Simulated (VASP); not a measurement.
Here is a VASP 6.6.1 calculation.

The input POSCAR:

```
Mo
1.0
    2.5652565622     -0.0397415450      0.0101494564
   -1.3170454686      2.4580090175      0.0600193694
    0.0093559172      0.0692874484      2.6418079414
Mo
1
Direct
    0.0000000000      0.0000000000      0.5000000000
```

Contents of INCAR.step1:

```
ALGO = Normal
EDIFF = 1E-4
ENCUT = 520
GGA = PE
ISMEAR = 0
LASPH = True
LCHARG = False
LREAL = False
LWAVE = True
NBANDS = 13
NELM = 100
PREC = Accurate
SIGMA = 0.15
```

The input INCAR.step2:

```
ALGO = Normal
EDIFF = 1E-6
ENCUT = 520
ISIF = 2
ISMEAR = 0
ISTART = 1
LASPH = True
LCHARG = False
LMIXTAU = True
LREAL = False
LWAVE = False
METAGGA = R2SCAN
NBANDS = 13
NELM = 100
PREC = Accurate
SIGMA = 0.15
```

KPOINTS

```
k-points
0
Gamma
  12 12 14
```

Potentials or basis: VASP PAW PBE potentials, release 64 (Mo_sv).

Command:

```console
$ cat potpaw_PBE.64/Mo_sv/POTCAR > POTCAR
$ cp INCAR.step1 INCAR
$ mpirun -np 1 vasp_std > vasp.out
$ cp INCAR.step2 INCAR
$ mpirun -np 1 vasp_std > vasp.out
```

Task: Estimate the pressure.

Result: 5.1 GPa.

Task: Estimate the band gap on the k mesh.

Result: Zero (bands 7 and 8 overlap by 2.16 eV).

Stress tensor (GPa, compression positive):
```
 13.67  -1.82   0.89
 -1.82  12.76   5.88
  0.89   5.88 -11.14
```

Caveat: the stress differs along the axes, from -11 to 14 GPa; the PAW data sets were made with another functional, which shifts forces and pressure a little.

Time and hardware: the r2SCAN single point behind this needed 15 min of wall time on one MPI rank of virtual AMD Turin. The host was shared with other jobs.
